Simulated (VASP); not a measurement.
# Tc (P6_3/mmc) in VASP: notebook

Tc is run at these levels: LDA; tasks: electric field gradients.

Everything below comes from runs of VASP 6.6.1. Logs are shortened: lines on timing, memory, paths and dates and some standing lists are left out, and cuts for length are marked.

## (1) The cell of the first run

Symmetry: P6_3/mmc, No. 194, hexagonal system. Conventional cell: a = 2.767 Å, b = 2.767 Å, c = 4.398 Å, α = 90.00°, β = 90.00°, γ = 120.00°. Within 3.6 Å of Tc (site symmetry -6m2) lie 12 Tc at 2.72 to 2.77 Å.

## (2) Electric field gradients, LDA (equal xx and yy strain of +1 %)

The input, INCAR:

```
SYSTEM = Tc
ALGO = Normal ; EDIFF = 1E-8
ENCUT = 400 ; GGA_COMPAT = .False.
ISIF = 2 ; ISMEAR = -1
LASPH = .True. ; LCHARG = .False.
LEFG = .True. ; LREAL = .False.
LWAVE = .False. ; NBANDS = 20
NELM = 120 ; PREC = Accurate
SIGMA = 0.08
```

The input, KPOINTS:

```
k-points
0
Gamma
  17 17 9
  0 0 0
```

The input, POSCAR:

```
Tc
1.0
    2.7674001721      0.0000000000      0.0000000000
   -1.3837000860      2.3966388515      0.0000000000
    0.0000000000      0.0000000000      4.3980000000
Tc
2
Direct
    0.3333333333      0.6666666667      0.2500000000
    0.6666666667      0.3333333333      0.7500000000
```

Potentials or basis: VASP PAW LDA potentials, release 64 (Tc_pv).

Launch:

```
$ cat potpaw_LDA.64/Tc_pv/POTCAR > POTCAR
$ mpirun -np 1 vasp_std > vasp.out
```

OUTCAR:

```text
SYSTEM = Tc
   EDIFF = 1E-8
   ENCUT = 400
   ISIF = 2
   ISMEAR = -1
   LASPH = .True.
   LREAL = .False.
   NELM = 120
   PREC = Accurate

 ion  position               nearest neighbor table
   1  0.333  0.667  0.250-   2 2.72   2 2.72   2 2.72   2 2.72   2 2.72   2 2.72
   2  0.667  0.333  0.750-   1 2.72   1 2.72   1 2.72   1 2.72   1 2.72   1 2.72

  LATTYP: Found a hexagonal cell.
 ALAT       =     2.7674001721
 C/A-ratio  =     1.5892172171

  Lattice vectors:

 A1 = (   2.7674001721,   0.0000000000,   0.0000000000)
 A2 = (  -1.3837000860,   2.3966388515,   0.0000000000)
 A3 = (   0.0000000000,   0.0000000000,   4.3980000000)

Analysis of symmetry for initial positions (statically):
=====================================================================
 Subroutine PRICEL returns:
 Original cell was already a primitive cell.

 Routine SETGRP: Setting up the symmetry group for a
 hexagonal supercell.

 Subroutine GETGRP returns: Found 24 space group operations
 (whereof 12 operations were pure point group operations)
 out of a pool of 24 trial point group operations.

The static configuration has the point symmetry D_3d.
 The point group associated with its full space group is D_6h.

Analysis of symmetry for dynamics (positions and initial velocities):
=====================================================================
 Subroutine PRICEL returns:
 Original cell was already a primitive cell.

 Routine SETGRP: Setting up the symmetry group for a
 hexagonal supercell.

 Subroutine GETGRP returns: Found 24 space group operations
 (whereof 12 operations were pure point group operations)
 out of a pool of 24 trial point group operations.

The dynamic configuration has the point symmetry D_3d.
 The point group associated with its full space group is D_6h.

 Subroutine INISYM returns: Found 24 space group operations
 (whereof 12 operations are pure point group operations),
 and found     1 'primitive' translations

----------------------------------------------------------------------------------------

                                     Primitive cell

  volume of cell :      29.1696

  direct lattice vectors                    reciprocal lattice vectors
     2.767400172  0.000000000  0.000000000     0.361349981  0.208625509  0.000000000
    -1.383700086  2.396638852  0.000000000     0.000000000  0.417251018  0.000000000
     0.000000000  0.000000000  4.398000000     0.000000000  0.000000000  0.227376080

  length of vectors
     2.767400172  2.767400172  4.398000000     0.417251018  0.417251018  0.227376080

  position of ions in fractional coordinates (direct lattice)
     0.333333333  0.666666667  0.250000000
     0.666666667  0.333333333  0.750000000

  ion indices of the primitive-cell ions
   primitive index   ion index
                 1           1
                 2           2

----------------------------------------------------------------------------------------

 KPOINTS: k-points

Automatic generation of k-mesh.
 Grid dimensions read from file:
 generate k-points for:   17   17    9

 Generating k-lattice:

  Cartesian coordinates                     Fractional coordinates (reciprocal lattice)
     0.021255881  0.012272089  0.000000000     0.058823529  0.000000000  0.000000000
     0.000000000  0.024544178  0.000000000     0.000000000  0.058823529  0.000000000
     0.000000000  0.000000000  0.025264009     0.000000000  0.000000000  0.111111111

  Length of vectors
     0.024544178  0.024544178  0.025264009

  Shift w.r.t. Gamma in fractional coordinates (k-lattice)
     0.000000000  0.000000000  0.000000000

 Subroutine IBZKPT returns following result:
 ===========================================

 Found    165 irreducible k-points:

 Following reciprocal coordinates:
            Coordinates               Weight
  0.000000  0.000000  0.000000      1.000000
  0.058824  0.000000  0.000000      6.000000
  0.117647 -0.000000  0.000000      6.000000
  0.176471  0.000000  0.000000      6.000000
  0.235294 -0.000000  0.000000      6.000000
  0.294118  0.000000  0.000000      6.000000
[... 16 lines left out ...]
  0.411765  0.117647  0.000000     12.000000
  0.176471  0.176471  0.000000      6.000000
 [... further k-points ...]
   k-points           NKPTS =    165   k-points in BZ     NKDIM =    165   number of bands    NBANDS=     20
   number of dos      NEDOS =    301   number of ions     NIONS =      2
   total plane-waves  NPLWV =   9720
   dimension x,y,z NGX =    18 NGY =   18 NGZ =   30
   dimension x,y,z NGXF=    36 NGYF=   36 NGZF=   60
   ions per type =               2
   NGX,Y,Z   is equivalent  to a cutoff of  10.81, 10.81, 11.34 a.u.
   NGXF,Y,Z  is equivalent  to a cutoff of  21.63, 21.63, 22.68 a.u.
 SYSTEM =  Tc
   PREC   = accura    normal or accurate (medium, high low for compatibility)
   ISTART =      0    job   : 0-new  1-cont  2-samecut
   ICHARG =      2    charge: 1-file 2-atom 10-const
   ISPIN  =      1    spin polarized calculation?
   LNONCOLLINEAR =      F non collinear calculations
   LSORBIT =      F    spin-orbit coupling
   LASPH  =      T    aspherical Exc in radial PAW
   ENCUT  =  400.0 eV  29.40 Ry    5.42 a.u.   4.51  4.51  7.17*2*pi/ulx,y,z
   NELM   =    120;   NELMIN=  2; NELMDL= -5     # of ELM steps
   EDIFF  = 0.1E-07   stopping-criterion for ELM
   LREAL  =      F    real-space projection
   EDIFFG = 0.1E-06   stopping-criterion for IOM
   NSW    =      0    number of steps for IOM
   IBRION =     -1    ionic relax: 0-MD 1-quasi-New 2-CG
   NFREE  =      0    steps in history (QN), initial steepest desc. (CG)
   ISIF   =      2    stress and relaxation
   ISYM   =      2    0-nonsym 1-usesym 2-fastsym
   POTIM  = 0.5000    time-step for ionic-motion
   TEBEG  =    0.0;   TEEND  =   0.0 temperature during run
   PSTRESS=    0.0 pullay stress
   NELECT =      26.0000    total number of electrons
   NUPDOWN=      -1.0000    fix difference up-down
   EMIN   =  10.00;   EMAX   =-10.00  energy-range for DOS
   EFERMI =   0.00;   METHOD = LEGACY
   ISMEAR =    -1;   SIGMA  =   0.08  broadening in eV -4-tet -1-fermi 0-gaus
   EFERMI_NEDOS =   21; number of points for ismear=-14 and -15
   IALGO  =     38    algorithm
   IMIX   =      4    mixing-type and parameters
     AMIX     =   0.40;   BMIX     =  1.00
     AMIX_MAG =   1.60;   BMIX_MAG =  1.00
  volume/ion in A,a.u.               =      14.58        98.42
  Fermi-wavevector in a.u.,A,eV,Ry     =   1.575516  2.977293 33.773050  2.482249
  Thomas-Fermi vector in A             =   2.676488
   LORBIT       =      0    0 simple, 1 ext, 2 COOP (PROOUT), +10 PAW based schemes
   GGA     = CA    functional components
   LHFCALC =     F    Hartree Fock is set to
   AEXX    =    0.0000 exact exchange contribution
   IVDW    =     0    specifies the selected vdW correction
   LEPSILON=     F    determine dielectric tensor
   LRPA    =     F    only Hartree local field effects (RPA)
 non-spin polarized calculation
  energy-cutoff  :      400.00
  volume of cell :       29.17
 maximum number of plane-waves:       546
 NGX is ok and might be reduce to    18

 number of electron      26.0000009 magnetization

 Free energy of the ion-electron system (eV)
  ---------------------------------------------------
  ext. energy  EPLUGINS =         0.00000000
  ---------------------------------------------------
  free energy    TOTEN  =       -23.40337819 eV

  energy without entropy =      -23.36009040  energy(sigma->0) =      -23.38173429

 E-fermi :  12.1672     XC(G=0): -13.9153

 val. band max:       12.1638523692   @ k =   0.3529   0.1176   0.2222
 cond. band min:      12.1741391305   @ k =   0.1176   0.0588   0.1111
 fundamental gap:      0.0102867613
 Fermi energy:        12.1672294839

 k-point     1 :       0.0000    0.0000    0.0000
  band No.  band energies     occupation
      1     -27.0490      2.00000
      2     -25.9997      2.00000
      3     -25.9997      2.00000
      4     -25.8120      2.00000
      5     -25.8120      2.00000
      6     -25.7524      2.00000
[... 12 lines left out ...]
     19      23.0726      0.00000
     20      26.4563      0.00000

 k-point     2 :       0.0588    0.0000    0.0000
  band No.  band energies     occupation
      1     -27.0355      2.00000
      2     -26.0296      2.00000
      3     -26.0096      2.00000
      4     -25.8434      2.00000
      5     -25.8160      2.00000
      6     -25.7586      2.00000
[... 12 lines left out ...]
     19      23.0566      0.00000
     20      26.7088      0.00000

 k-point     3 :       0.1176   -0.0000    0.0000
  band No.  band energies     occupation
      1     -26.9957      2.00000
      2     -26.1145      2.00000
      3     -26.0375      2.00000
      4     -25.9313      2.00000
      5     -25.8280      2.00000
      6     -25.7768      2.00000
[... 12 lines left out ...]
     19      22.9940      0.00000
     20      27.3722      0.00000

 k-point     4 :       0.1765    0.0000    0.0000
  band No.  band energies     occupation
      1     -26.9323      2.00000
      2     -26.2424      2.00000
      3     -26.0784      2.00000
      4     -26.0614      2.00000
      5     -25.8470      2.00000
      6     -25.8071      2.00000
[... 12 lines left out ...]
     19      22.8670      0.00000
     20      27.9358      0.00000

 k-point     5 :       0.2353   -0.0000    0.0000
  band No.  band energies     occupation
      1     -26.8502      2.00000
      2     -26.3975      2.00000
      3     -26.2129      2.00000
      4     -26.1264      2.00000
      5     -25.8712      2.00000
      6     -25.8495      2.00000
[... 12 lines left out ...]
     19      22.6905      0.00000
     20      27.0954      0.00000
[... 353 lines left out ...]
      6     -25.9850      2.00000
[... 12 lines left out ...]
     19      23.2147      0.00000
     20      23.4986      0.00000

 k-point    22 :       0.3529    0.1176    0.0000
  band No.  band energies     occupation
      1     -26.7787      2.00000
      2     -26.5841      2.00000
      3     -26.5360      2.00000
      4     -26.2971      2.00000
      5     -26.0488      2.00000
      6     -26.0128      2.00000
[... 12 lines left out ...]
     19      23.2950      0.00000
     20      24.4261      0.00000

 k-point    23 :       0.4118    0.1176    0.0000
  band No.  band energies     occupation
      1     -26.8315      2.00000
      2     -26.6190      2.00000
      3     -26.4750      2.00000
      4     -26.3245      2.00000
      5     -26.0959      2.00000
      6     -26.0253      2.00000
[... 12 lines left out ...]
     19      23.6767      0.00000
     20      23.8439      0.00000

 k-point    24 :       0.1765    0.1765    0.0000
  band No.  band energies     occupation
      1     -26.7327      2.00000
      2     -26.4796      2.00000
      3     -26.4689      2.00000
      4     -26.1567      2.00000
      5     -25.9796      2.00000
      6     -25.9168      2.00000
[... 12 lines left out ...]
     19      22.6604      0.00000
     20      25.8991      0.00000

 [... further k-points ...]

------------------------ aborting loop because EDIFF is reached ----------------------------------------

  FORCE on cell =-STRESS in cart. coord.  units (eV):
  Direction    XX          YY          ZZ          XY          YZ          ZX
  --------------------------------------------------------------------------------------
  -------------------------------------------------------------------------------------
  Total       -3.3854373     -3.3854373     -3.1484407     -0.0000000      0.0000000     -0.0000000
  in kB     -185.9497412   -185.9497412   -172.9323795     -0.0000000      0.0000000     -0.0000000
  external PRESSURE =    -181.6106206 kB  Pullay stress =       0.0000000 kB

 VOLUME and BASIS-vectors are now :
 -----------------------------------------------------------------------------
  energy-cutoff  :      400.00
  volume of cell :       29.17
      direct lattice vectors                 reciprocal lattice vectors
     2.767400172  0.000000000  0.000000000     0.361349981  0.208625509  0.000000000
    -1.383700086  2.396638852  0.000000000     0.000000000  0.417251018  0.000000000
     0.000000000  0.000000000  4.398000000     0.000000000  0.000000000  0.227376080

 POSITION                                       TOTAL-FORCE (eV/Angst)
 -----------------------------------------------------------------------------------
     -0.00000      1.59776      1.09950        -0.000000     -0.000000      0.000000
      1.38370      0.79888      3.29850         0.000000      0.000000      0.000000
 -----------------------------------------------------------------------------------
    total drift:                               -0.000000      0.000000     -0.000000

  FREE ENERGIE OF THE ION-ELECTRON SYSTEM (eV)
  ---------------------------------------------------
  free  energy   TOTEN  =       -23.4033781902 eV

  energy  without entropy=      -23.3600903951  energy(sigma->0) =      -23.38173429

 Electric field gradients (V/A^2)
---------------------------------------------------------------------
 ion       V_xx      V_yy      V_zz      V_xy      V_xz      V_yz
---------------------------------------------------------------------
   1      10.117    10.116   -20.233    -0.001     0.000    -0.000
   2      10.117    10.116   -20.233    -0.001    -0.000     0.000
---------------------------------------------------------------------

 Electric field gradients after diagonalization (V/A^2)
 (convention: |V_zz| > |V_xx| > |V_yy|)
----------------------------------------------------------------------
 ion       V_xx      V_yy      V_zz     asymmetry (V_yy - V_xx)/ V_zz
----------------------------------------------------------------------
   1      10.117    10.115   -20.233       0.000
   2      10.117    10.115   -20.233       0.000
----------------------------------------------------------------------

           NMR quadrupolar parameters

 Cq : quadrupolar parameter    Cq=e*Q*V_zz/h
 eta: asymmetry parameters     (V_yy - V_xx)/ V_zz
 Q  : nuclear electric quadrupole moment in mb (millibarn)
----------------------------------------------------------------------
 ion       Cq(MHz)       eta       Q (mb)
----------------------------------------------------------------------
   1      -0.049       0.000       1.000
   2      -0.049       0.000       1.000
----------------------------------------------------------------------
```

Wall time 61 s (1 thread of Intel Xeon 8481C, shared host); peak memory 0.16 GiB.

Results:

```yaml
Free_energy: -23.4034 eV
Pressure: -18.2 GPa
Band_gap_on_the_k_mesh: zero (bands 13 and 14 overlap by 2.95 eV)
Largest_electric_field_gradient_by_atom: Tc -20.2 V/Å²
```

Electric field gradients, principal values (V/Å²):
| atom | least | middle | greatest (by size) |
| --- | --- | --- | --- |
| 1 Tc | 10.115 | 10.117 | -20.233 |
| 2 Tc | 10.115 | 10.117 | -20.233 |

Caveat: the cell differs from its parent crystal (equal xx and yy strain of +1 %); the cell stands under tension; without QUAD_EFG the Cq values of the log hold for a quadrupole moment of 1 mb, not for the nuclei.

[end of part 1 of 2]
